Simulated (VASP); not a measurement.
# GaN: single point with LDA

GaN:

```
Ga N
1.0
     0.00000    2.20533    2.20533
     2.20533    0.00000    2.20533
     2.20533    2.20533    0.00000
Ga N
1 1
Direct
  0.00000 0.00000 0.00000
  0.25000 0.25000 0.25000
```

- Program: VASP 6.6.1
- Task: single point
- Functional: LDA
- Potentials or basis: VASP PAW LDA potentials, release 64 (Ga_d, N)
- Cutoff: 600 eV
- k mesh: 10 × 10 × 10
- Occupations: gaussian, width 0.01 eV
- Spin: no spin polarisation
- Dipole correction: no
- Further INCAR settings: ALGO = Normal; EDIFF = 1e-06; NBANDS = 16

```yaml
Pressure: 7.7 GPa
Band_gap_on_the_k_mesh: 2.17 eV
```

Levels at points of the mesh, in eV from the valence-band top:
```csv
k point,band 6,band 7,band 8,band 9,band 10,band 11,band 12,band 13
"(0.00, 0.00, 0.00)",-13.24,0.00,0.00,0.00,2.17,10.52,10.52,10.52
"(0.50, 0.00, 0.00)",-11.87,-7.56,-1.06,-1.06,4.99,8.92,10.54,10.54
"(0.50, 0.50, 0.00)",-11.40,-6.48,-2.97,-2.97,3.26,6.86,11.98,14.45
```

Wall time 30 s on 1 thread of Intel Xeon 8481C, on a shared host, peak memory 0.15 GiB.

Caveat: the cell stands under pressure.
